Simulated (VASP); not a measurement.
# GaSb3 (Pm-3m) in VASP: further runs, part 2 of 2

VASP 6.6.1.

### 4 Relaxation of cell and atoms, PBE

File INCAR:

```
PREC = Accurate
ENCUT = 500
EDIFF = 1E-7
ISMEAR = -1
SIGMA = 0.02
LREAL = False
LASPH = True
NELM = 120
ALGO = Normal
ISIF = 3
LWAVE = False
LCHARG = False
GGA = PE
IBRION = 2
NSW = 50
EDIFFG = -0.02
GGA_COMPAT = False
NELMIN = 4
```

File KPOINTS:

```
Automatic mesh
0
Gamma
  5 5 5
```

File POSCAR:

```
GaSb3
1.0
    4.7315941278      0.0000000000      0.0000000000
    0.0000000000      4.7315941278      0.0000000000
    0.0000000000      0.0000000000      4.7315941278
Ga Sb
1 3
Direct
    0.0000000000      0.0000000000      0.0000000000
    0.0000000000      0.5000000000      0.5000000000
    0.5000000000      0.0000000000      0.5000000000
    0.5000000000      0.5000000000      0.0000000000
```

Run with:

```sh
cat potpaw_PBE.64/Ga_d/POTCAR potpaw_PBE.64/Sb/POTCAR > POTCAR
mpirun -np 1 vasp_std > vasp.out
```

Run time: 25 s. Hardware: 1 thread of Intel Xeon (Emerald Rapids), shared host; peak memory 0.21 GiB.

It converged, with:

```
Free energy             : -14.4929 eV
Pressure after relaxing : -0.1 GPa
Band gap on the k mesh  : zero (bands 14 and 15 overlap by 3.43 eV)
```

Final structure:
```
Ga Sb
1.0
     4.73159    0.00000    0.00000
     0.00000    4.73159    0.00000
     0.00000    0.00000    4.73159
Ga Sb
1 3
Cartesian
  0.0000 0.0000 0.0000
  0.0000 2.3658 2.3658
  2.3658 0.0000 2.3658
  2.3658 2.3658 0.0000
```

Levels at points of the mesh, in eV from the Fermi level:
```
           k point  band 12  band 13  band 14  band 15  band 16  band 17
(0.00, 0.00, 0.00)    -4.27     0.74     0.74     0.74     1.74     1.74
```

Caveat: the relaxation stopped at its first step, so nothing moved; spin-orbit coupling is left out, which moves the levels of the heavy elements.

### 5 Single point, PBE

This run uses another cell than the first one, of 39.50 Å³/atom.

File INCAR:

```
PREC = Accurate
ENCUT = 500
EDIFF = 1E-6
ISMEAR = -1
SIGMA = 0.02
LREAL = F
LASPH = T
NELM = 120
ALGO = Normal
ISIF = 2
LWAVE = F
LCHARG = T
GGA = PE
LELF = T
LVHAR = T
NBANDS = 22
GGA_COMPAT = F
```

File KPOINTS:

```
Automatic mesh
0
Gamma
  4 4 4
```

File POSCAR:

```
GaSb3
1.0
    5.4061626676      0.0000000000      0.0000000000
    0.0000000000      5.4061626676      0.0000000000
    0.0000000000      0.0000000000      5.4061626676
Ga Sb
1 3
Direct
    0.0000000000      0.0000000000      0.0000000000
    0.5000000000      0.0000000000      0.0000000000
    0.0000000000      0.0000000000      0.5000000000
    0.0000000000      0.5000000000      0.0000000000
```

Run with:

```sh
cat potpaw_PBE.64/Ga_d/POTCAR potpaw_PBE.64/Sb/POTCAR > POTCAR
mpirun -np 1 vasp_std > vasp.out
```

Wall time 24 s (1 thread of Intel Xeon 8481C, shared host); peak memory 0.25 GiB.

The run converged. Its results:

| Quantity | Value |
| --- | --- |
| Free energy | -12.4146 eV |
| Pressure | 0.0 GPa |
| Band gap on the k mesh | zero (bands 14 and 15 overlap by 1.69 eV) |

Levels at points of the mesh, in eV from the Fermi level:
```tsv
k point	band 11	band 12	band 13	band 14	band 15	band 16	band 17	band 18
(0.00, 0.00, 0.00)	-4.13	-2.68	0.40	0.40	0.40	0.88	0.88	0.88
(0.50, 0.00, 0.00)	-3.77	-1.00	-0.69	-0.69	-0.28	0.74	0.74	2.40
(0.50, 0.50, 0.00)	-2.66	-0.59	-0.59	-0.59	-0.59	1.04	2.24	3.32
(0.50, 0.50, 0.50)	-2.54	-2.54	1.10	1.10	2.28	2.28	2.28	3.18
```

Caveat: spin-orbit coupling is left out, which moves the levels of the heavy elements.

### 6 Relaxation of cell and atoms, PBE

This run uses another cell than the first one, of 33.75 Å³/atom.

File INCAR:

```
SYSTEM = GaSb3
ALGO = Normal
EDIFF = 1E-7
EDIFFG = -0.02
ENCUT = 500
GGA = PE
GGA_COMPAT = .False.
IBRION = 2
ISIF = 3
ISMEAR = -1
LASPH = .True.
LCHARG = .False.
LREAL = .False.
LWAVE = .False.
NELM = 120
NELMIN = 4
NSW = 50
PREC = Accurate
SIGMA = 0.02
```

File KPOINTS:

```
k-points
0
Gamma
  5 5 5
  0 0 0
```

File POSCAR:

```
GaSb3
1.0
    5.1300000000      0.0000000000      0.0000000000
    0.0000000000      5.1300000000      0.0000000000
    0.0000000000      0.0000000000      5.1300000000
Ga Sb
1 3
Direct
    0.0000000000      0.0000000000      0.0000000000
    0.5000000000      0.0000000000      0.0000000000
    0.0000000000      0.0000000000      0.5000000000
    0.0000000000      0.5000000000      0.0000000000
```

Potentials or basis: VASP PAW PBE potentials, release 64 (Ga_d, Sb).

Run with:

```sh
cat potpaw_PBE.64/Ga_d/POTCAR potpaw_PBE.64/Sb/POTCAR > POTCAR
mpirun -np 1 vasp_std > vasp.out
```

Wall time 60 s (1 thread of Intel Xeon 8481C, shared host); peak memory 0.25 GiB.

Results (log left out):

```yaml
Free_energy: -12.3305 eV
Relaxed_volume: 39.20 Å³/atom
Relaxed_cell: a = 5.393 Å, b = 5.393 Å, c = 5.393 Å, α = 90.00°, β = 90.00°, γ = 90.00°
Space_group_after_relaxing_to_0.1_Å: Pm-3m (No. 221)
Energy_gained_by_relaxing: 98.3 meV/atom
Ionic_steps: 3
Pressure_after_relaxing: 0.0 GPa
Band_gap_on_the_k_mesh: zero (bands 14 and 15 overlap by 0.86 eV)
```

Step by step:
```tsv
step	energy change (eV)	largest force (eV/Å)	pressure (GPa)	volume (Å³)
1	0.0000	0.0000	6.55	135.01
2	-0.3665	0.0000	-1.21	163.82
3	-0.3930	0.0000	0.05	156.81
```

Final structure:
```yaml
crystal:
  lattice:
    - [5.39251, 0.00000, 0.00000]
    - [0.00000, 5.39251, 0.00000]
    - [0.00000, 0.00000, 5.39251]
  atoms:
    - { symbol: Ga, position: [0.00000, 0.00000, 0.00000] }
    - { symbol: Sb, position: [0.50000, 0.00000, 0.00000] }
    - { symbol: Sb, position: [0.00000, 0.00000, 0.50000] }
    - { symbol: Sb, position: [0.00000, 0.50000, 0.00000] }
```

Levels at points of the mesh, in eV from the Fermi level:
| k point | band 10 | band 11 | band 12 | band 13 | band 14 | band 15 | band 16 | band 17 | band 18 |
| --- | --- | --- | --- | --- | --- | --- | --- | --- | --- |
| (0.00, 0.00, 0.00) | -4.23 | -4.23 | -2.74 | 0.34 | 0.34 | 0.34 | 0.82 | 0.82 | 0.82 |

Caveat: the volume moved by over 15 % at a fixed basis, so the end points are rough; spin-orbit coupling is left out, which moves the levels of the heavy elements.

### 7 The runs side by side

```csv
task,cell,k mesh,gap on the mesh (eV),pressure (GPa),relaxed volume (Å³/atom)
single point,"a = 4.732 Å, 4 atoms, atomic positions A",5 × 5 × 5,none,-0.1,-
relaxation of cell and atoms,"relaxed from a = 5.397 Å, 4 atoms, atomic positions B",4 × 4 × 4,none,0.0,39.48
relaxation of cell and atoms,"relaxed from a = 4.732 Å, 4 atoms, atomic positions A",5 × 5 × 5,none,-0.1,-
single point,"a = 5.406 Å, 4 atoms, atomic positions B",4 × 4 × 4,none,0.0,-
relaxation of cell and atoms,"relaxed from a = 5.130 Å, 4 atoms, atomic positions B",5 × 5 × 5,none,0.0,39.20
```

Alike in all rows: level PBE; potentials or basis VASP PAW PBE potentials, release 64 (Ga_d, Sb); no spin polarisation; cutoff (eV) 500; smearing fermi-dirac 0.02 eV.

Caveats: spin-orbit coupling is left out, which moves the levels of the heavy elements; the relaxation stopped at its first step, so nothing moved (at least some runs); the volume moved by over 15 % at a fixed basis, so the end points are rough (at least some runs).

Total energies depend on the potentials used, so only differences within one code and one set of settings carry meaning.
